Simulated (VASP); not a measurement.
# BP in VASP: single point with PBEsol+D3(BJ)

Aim: the single point of BP with PBEsol+D3(BJ).

Everything below comes from runs of VASP 6.6.1. Logs are shortened: lines on timing, memory, paths and dates and some standing lists are left out, and cuts for length are marked.

### 1 The cell of the first run

The cell holds a slab with vacuum, 2 atoms: a = 3.185 Å, b = 3.185 Å, c = 21.400 Å, α = 90.00°, β = 90.00°, γ = 120.00°.

### 2 Single point, PBEsol+D3(BJ)

File INCAR:

```
PREC = Accurate
ENCUT = 420
EDIFF = 1E-6
ISMEAR = 0
SIGMA = 0.04
LREAL = F
LASPH = T
NELM = 120
ALGO = Normal
ISIF = 2
LWAVE = F
LCHARG = T
LDIPOL = T
IDIPOL = 3
DIPOL = 0.5 0.5 0.648
GGA = PS
IVDW = 12
LELF = T
LVHAR = T
LVACPOTAV = T
NBANDS = 11
GGA_COMPAT = F
NELMDL = -8
```

File KPOINTS:

```
Automatic mesh
0
Gamma
  12 12 1
```

File POSCAR:

```
BP
1.0
    3.1853260816      0.0000000000      0.0000000000
   -1.5926630408      2.7585733060      0.0000000000
    0.0000000000      0.0000000000     21.4000000000
B P
1 1
Direct
    0.3333333333      0.6666666667      0.6485311802
    0.0000000000      0.0000000000      0.6470844051
```

Potentials or basis: VASP PAW PBE potentials, release 64 (B, P).

Command:

```console
> cat potpaw_PBE.64/B/POTCAR potpaw_PBE.64/P/POTCAR > POTCAR
> mpirun -np 1 vasp_std > vasp.out
```

OUTCAR:

```text
PREC = Accurate
   ENCUT = 420
   EDIFF = 1E-6
   ISMEAR = 0
   LREAL = F
   LASPH = T
   NELM = 120
   ISIF = 2
   GGA = PS
   IVDW = 12
   NELMDL = -8
 IVDW          = 12

 ion  position               nearest neighbor table
   1  0.333  0.667  0.649-   2 1.84   2 1.84   2 1.84
   2  0.000  0.000  0.647-   1 1.84   1 1.84   1 1.84

  LATTYP: Found a hexagonal cell.
 ALAT       =     3.1853260816
 C/A-ratio  =     6.7183074674

  Lattice vectors:

 A1 = (   3.1853260816,   0.0000000000,   0.0000000000)
 A2 = (  -1.5926630408,   2.7585733060,   0.0000000000)
 A3 = (   0.0000000000,   0.0000000000,  21.4000000000)

Analysis of symmetry for initial positions (statically):
=====================================================================
 Subroutine PRICEL returns:
 Original cell was already a primitive cell.

 Routine SETGRP: Setting up the symmetry group for a
 hexagonal supercell.

 Subroutine GETGRP returns: Found  6 space group operations
 (whereof  6 operations were pure point group operations)
 out of a pool of 24 trial point group operations.

The static configuration has the point symmetry C_3v.

Analysis of symmetry for dynamics (positions and initial velocities):
=====================================================================
 Subroutine PRICEL returns:
 Original cell was already a primitive cell.

 Routine SETGRP: Setting up the symmetry group for a
 hexagonal supercell.

 Subroutine GETGRP returns: Found  6 space group operations
 (whereof  6 operations were pure point group operations)
 out of a pool of 24 trial point group operations.

The dynamic configuration has the point symmetry C_3v.

 Subroutine INISYM returns: Found  6 space group operations
 (whereof  6 operations are pure point group operations),
 and found     1 'primitive' translations

----------------------------------------------------------------------------------------

                                     Primitive cell

  volume of cell :     188.0408

  direct lattice vectors                    reciprocal lattice vectors
     3.185326082  0.000000000  0.000000000     0.313939601  0.181253113  0.000000000
    -1.592663041  2.758573306  0.000000000     0.000000000  0.362506227  0.000000000
     0.000000000  0.000000000 21.400000000     0.000000000  0.000000000  0.046728972

[... 86 lines left out ...]
   TEBEG  =    0.0;   TEEND  =   0.0 temperature during run
   PSTRESS=    0.0 pullay stress
   NELECT =       8.0000    total number of electrons
   NUPDOWN=      -1.0000    fix difference up-down
   EMIN   =  10.00;   EMAX   =-10.00  energy-range for DOS
   EFERMI =   0.00;   METHOD = LEGACY
   ISMEAR =     0;   SIGMA  =   0.04  broadening in eV -4-tet -1-fermi 0-gaus
   EFERMI_NEDOS =   21; number of points for ismear=-14 and -15
   IALGO  =     38    algorithm
   IMIX   =      4    mixing-type and parameters
     AMIX     =   0.40;   BMIX     =  1.00
     AMIX_MAG =   1.60;   BMIX_MAG =  1.00
  volume/ion in A,a.u.               =      94.02       634.48
  Fermi-wavevector in a.u.,A,eV,Ry     =   0.571506  1.079990  4.443922  0.326619
  Thomas-Fermi vector in A             =   1.611997
   LORBIT       =      0    0 simple, 1 ext, 2 COOP (PROOUT), +10 PAW based schemes
   GGA     = PS    functional components
   LHFCALC =     F    Hartree Fock is set to
   AEXX    =    0.0000 exact exchange contribution
   IVDW    =    12    specifies the selected vdW correction
   LEPSILON=     F    determine dielectric tensor
   LRPA    =     F    only Hartree local field effects (RPA)
 non-spin polarized calculation
 Gauss-broadening in eV      SIGMA  =   0.04
  energy-cutoff  :      420.00
  volume of cell :      188.04
 maximum number of plane-waves:      3707
 NGX is ok and might be reduce to    24
   NGX = 11   NGY = 11   NGZ = 71

 dipolmoment           0.000000      0.000000     -0.000000 electrons x Angstroem

 number of electron       8.0000001 magnetization

 dipolmoment           0.000000      0.000000      0.000851 electrons x Angstroem

 Free energy of the ion-electron system (eV)
  ---------------------------------------------------
  ext. energy  EPLUGINS =         0.00000000
  ---------------------------------------------------
  free energy    TOTEN  =       -12.70743728 eV

  energy without entropy =      -12.70743728  energy(sigma->0) =      -12.70743728

 E-fermi :  -3.4164     XC(G=0):  -2.0239

 val. band max:       -3.6224591875   @ k =   0.3333   0.3333   0.0000
 cond. band min:      -2.7654711610   @ k =   0.3333   0.3333   0.0000
 fundamental gap:      0.8569880265
 Fermi energy:        -3.4163850358

 k-point     1 :       0.0000    0.0000    0.0000
  band No.  band energies     occupation
      1     -17.4232      2.00000
      2      -7.8995      2.00000
      3      -5.2222      2.00000
      4      -5.2222      2.00000
      5       0.1765      0.00000
      6       1.0913      0.00000
      7       1.0913      0.00000
      8       1.3590      0.00000
      9       1.5671      0.00000
     10       2.2833      0.00000
     11       2.4586      0.00000
[... 239 lines left out ...]
 k-point    19 :       0.3333    0.3333    0.0000
  band No.  band energies     occupation
      1     -13.8875      2.00000
      2     -11.5398      2.00000
      3     -10.0249      2.00000
      4      -3.6225      2.00000
      5      -2.7655      0.00000
      6       2.6672      0.00000
      7       3.8077      0.00000
      8       4.8866      0.00000
      9       6.1622      0.00000
     10       7.2027      0.00000
     11       7.3138      0.00000

------------------------ aborting loop because EDIFF is reached ----------------------------------------

 Edisp (eV)   -0.16757

 E8    (eV) :    -0.1012

  FORCE on cell =-STRESS in cart. coord.  units (eV):
  Direction    XX          YY          ZZ          XY          YZ          ZX
  --------------------------------------------------------------------------------------
  -------------------------------------------------------------------------------------
  Total       0.33966     0.33966    -0.00749     0.00000     0.00000     0.00000
  in kB       2.89399     2.89399    -0.06378     0.00000     0.00000     0.00000
  external pressure =        1.91 kB  Pullay stress =        0.00 kB

 VOLUME and BASIS-vectors are now :
 -----------------------------------------------------------------------------
  energy-cutoff  :      420.00
  volume of cell :      188.04
      direct lattice vectors                 reciprocal lattice vectors
     3.185326082  0.000000000  0.000000000     0.313939601  0.181253113  0.000000000
    -1.592663041  2.758573306  0.000000000     0.000000000  0.362506227  0.000000000
     0.000000000  0.000000000 21.400000000     0.000000000  0.000000000  0.046728972

 POSITION                                       TOTAL-FORCE (eV/Angst)
 -----------------------------------------------------------------------------------
     -0.00000      1.83905     13.87857         0.000000     -0.000000     -0.080160
      0.00000      0.00000     13.84761        -0.000000      0.000000      0.080160
 -----------------------------------------------------------------------------------
    total drift:                                0.000000      0.000000     -0.000063

  FREE ENERGIE OF THE ION-ELECTRON SYSTEM (eV)
  ---------------------------------------------------
  free  energy   TOTEN  =       -12.8750027404 eV

  energy  without entropy=      -12.8750027404  energy(sigma->0) =      -12.87500274

 vacuum level on the upper side and lower side of the slab         1.530         1.513
```

Wall time 37 s (1 thread of AMD EPYC 9R45 (Zen 5), shared host); peak memory 0.24 GiB.

Results:

* Free energy: -12.8750 eV
* Largest force: 0.080 eV/Å
* Band gap on the k mesh: 0.86 eV
* Dispersion energy per atom: -0.084 eV

Forces in eV/Å, atoms in the order of the input:
```
B    0.000  0.000 -0.080
P    0.000  0.000  0.080
```

Levels at points of the mesh, in eV from the valence-band top:
```csv
k point,band 2,band 3,band 4,band 5,band 6,band 7
"(0.00, 0.00, 0.00)",-4.28,-1.60,-1.60,3.80,4.71,4.71
"(0.50, 0.00, 0.00)",-8.40,-3.65,-1.09,1.42,2.89,7.93
```

Caveat: the PAW data sets were made with another functional, which shifts forces and pressure a little.
